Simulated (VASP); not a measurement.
**Re: single point with PBEsol**

Re:

```
CELL_PARAMETERS angstrom
2.75030 0.00000 0.00000
-1.37515 2.38183 0.00000
0.00000 0.00000 4.44329
ATOMIC_POSITIONS crystal
Re 0.33333 0.66667 0.25000
Re 0.66667 0.33333 0.75000
```

```yaml
Program: VASP 6.6.1
Task: single point
Functional: PBEsol
Potentials_or_basis: VASP PAW PBE potentials, release 64 (Re)
Cutoff: 520 eV
k_mesh: 15 × 15 × 8
Occupations: gaussian, width 0.15 eV
Spin: no spin polarisation
Dipole_correction: no
Further_INCAR_settings: ALGO = Fast; EDIFF = 1e-06; NBANDS = 14
```

```
Pressure               : 0.1 GPa
Band gap on the k mesh : zero (bands 7 and 8 overlap by 3.29 eV)
```

Stress tensor (GPa, compression positive):
```
-0.01  0.00  0.00
 0.00 -0.01  0.00
 0.00  0.00  0.45
```

Levels at points of the mesh, in eV from the Fermi level:
```tsv
k point	band 5	band 6	band 7	band 8	band 9	band 10
(0.00, 0.00, 0.00)	-1.59	-0.74	-0.74	0.21	0.21	0.65
(0.00, 0.00, 0.50)	-1.72	-1.72	-1.72	-1.72	2.61	2.61
```

It took 34 s on 1 thread of Intel Xeon 8481C (shared host), peak memory 0.17 GiB.

Caveat: the PAW data sets were made with another functional, which shifts forces and pressure a little; spin-orbit coupling is left out, which moves the levels of the heavy elements.
